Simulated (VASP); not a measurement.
Crystal: Bi4Te3.

```
Bi Te
1.0
     9.65385    0.00000    0.00000
    -4.82693    8.36048    0.00000
     0.00000    0.00000    2.93301
Bi Te
4 3
Direct
  0.54925 0.45075 0.50000
  0.54925 0.09849 0.50000
  0.90151 0.45075 0.50000
  0.33333 0.66667 0.00000
  0.12498 0.87502 0.50000
  0.12498 0.24995 0.50000
  0.75005 0.87502 0.50000
```

The cell was generated, and may not be a known phase.

```yaml
Program: VASP 6.6.1
Task: relaxation of cell and atoms
Functional: PBE
Potentials_or_basis: VASP PAW PBE potentials, release 64 (Bi_d, Te)
Cutoff: 600 eV
k_mesh: 3 × 3 × 6
Occupations: gaussian, width 0.1 eV
Spin: no spin polarisation
```

At the start: pressure 2.4 GPa; volume 33.82 Å³/atom.

Question: Where does the relaxation end?

Answer: Over 14 steps the energy falls by 135.6 meV/atom and the volume is 32.86 Å³/atom (-2.8 %); space group P-6m2 (No. 187, to 0.1 Å) before and after.

The path:
| step | energy change (eV) | largest force (eV/Å) | pressure (GPa) | volume (Å³) |
| --- | --- | --- | --- | --- |
| 1 | 0.0000 | 0.1723 | 2.44 | 236.73 |
| 2 | -0.5025 | 0.1959 | -3.20 | 253.44 |
| 3 | -0.5281 | 0.1901 | -2.04 | 248.38 |
| 4 | -0.5382 | 0.2070 | -2.55 | 250.31 |
| 5 | -0.7511 | 0.5490 | -0.50 | 234.67 |
| 6 | -0.7632 | 0.7634 | 0.61 | 228.56 |
| 7 | -0.7655 | 0.6974 | 0.22 | 230.53 |
| 8 | -0.8358 | 0.5686 | 0.37 | 228.62 |
| 9 | -0.8922 | 0.2452 | 1.32 | 223.97 |
| 10 | -0.9381 | 0.0930 | 0.03 | 229.85 |
| 11 | -0.9402 | 0.0760 | -0.16 | 231.15 |
| 12 | -0.9403 | 0.0665 | -0.27 | 231.70 |
| 13 | -0.9483 | 0.0189 | -0.03 | 230.51 |
| 14 | -0.9490 | 0.0059 | 0.07 | 230.05 |

Final structure:
```
Bi Te
1.0
     8.95445    0.00000    0.00000
    -4.47722    7.75478    0.00000
     0.00000    0.00000    3.31301
Bi Te
4 3
Cartesian
  2.7483 3.5831 1.6565
  4.4772 0.5886 1.6565
  6.2061 3.5831 1.6565
  0.0000 5.1699 0.0000
  -2.8479 6.8141 1.6565
  0.0000 1.8814 1.6565
  2.8479 6.8141 1.6565
```

The PBE cell relaxation behind this (7 atoms in its input) took 60 min (wall time) on one MPI rank of Intel Xeon 8259CL. Command: `mpirun -np 1 vasp_std > vasp.out`. The host was shared with other jobs.
